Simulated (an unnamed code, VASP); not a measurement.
## IO in VASP and in the unnamed code

The input INCAR:

```
PREC = Accurate
ENCUT = 600
EDIFF = 1E-6
ISMEAR = -1
SIGMA = 0.1
LREAL = F
LASPH = T
NELM = 120
ALGO = Normal
ISIF = 2
LWAVE = F
LCHARG = F
GGA = PE
IVDW = 12
NBANDS = 14
GGA_COMPAT = F
```

KPOINTS

```
Automatic mesh
0
Gamma
  5 5 5
```

The input POSCAR:

```
IO
1.0
    3.8700920000      0.0000000000      0.0000000000
    0.0000000000      3.8700920000      0.0000000000
    0.0000000000      0.0000000000      3.8700920000
O I
1 1
Direct
    0.0000000000      0.0000000000      0.0000000000
    0.5000000000      0.5000000000      0.5000000000
```

Input for the unnamed code:

```yaml
crystal:
  lattice:
    - [3.870092, 0.0, 0.0]
    - [0.0, 3.870092, 0.0]
    - [0.0, 0.0, 3.870092]
  atoms:
    - { symbol: O, position: [0.0, 0.0, 0.0] }
    - { symbol: I, position: [0.5, 0.5, 0.5] }
  symmetry: { tolerance: 0.0003 }
kpoints:
  mp_grid: { grid: [5, 5, 5], shift: [0, 0, 0] }
magnetization:
  spin_polarized: false
scf:
  occupations: { method: fermi_dirac }
hamiltonian:
  pseudopotentials: { kind: paw }
  xc: pbe
  dispersion: d3bj
basis:
  ecutwfc: 420
output:
  forces: true
  stress: true
  eigenvalues: true
  write_density: true
  write_potential: true
  elf: true
  volumetric_format: npy
```

Alike in both runs: task single point; functional PBE; dispersion D3(BJ); k mesh 5 × 5 × 5; no spin polarisation.

|  | VASP | unnamed code |
| --- | --- | --- |
| version | VASP 6.6.1 | unnamed code |
| potentials or method | VASP PAW PBE potentials, release 64 (O, I), cutoff 600 eV | PAW plane waves |
| occupations | fermi-dirac, width 0.1 eV | fermi-dirac |
| valence electrons in the cell | 13 | 23 |

```tsv
	VASP	unnamed code	unnamed code less VASP
gap on the k mesh at the Fermi level (eV)	none	none	-
pressure (GPa)	-10.3	-10.3	+0.06
```

A gap of «none» marks a metal or a gap that the smearing closes. VASP's potentials hold 13 valence electrons a cell and the unnamed code's 23, so a difference there can come from the potentials and not from the codes.

Neither program's run includes spin-orbit coupling.

Cost of the runs:

|  | VASP | unnamed code |
| --- | --- | --- |
| wall time | not given | 0.62 s |
| run on | 1 core | 1 thread |
| processor | Intel Xeon 6975P-C (Granite Rapids) | Intel Xeon 6975P-C (Granite Rapids) |
| launch command | `mpirun -np 1 vasp_std > vasp.out` | `dft run input.yaml --threads 1 --pin off --max-ram 2560MiB --backend cpu --events-out ev --progress --plain --runs-dir out` |

Each run was timed once on a host shared with other jobs, which can slow it. A run may also have computed things that aren't shown. The unnamed code was a development build. These times show the scale of the cost.
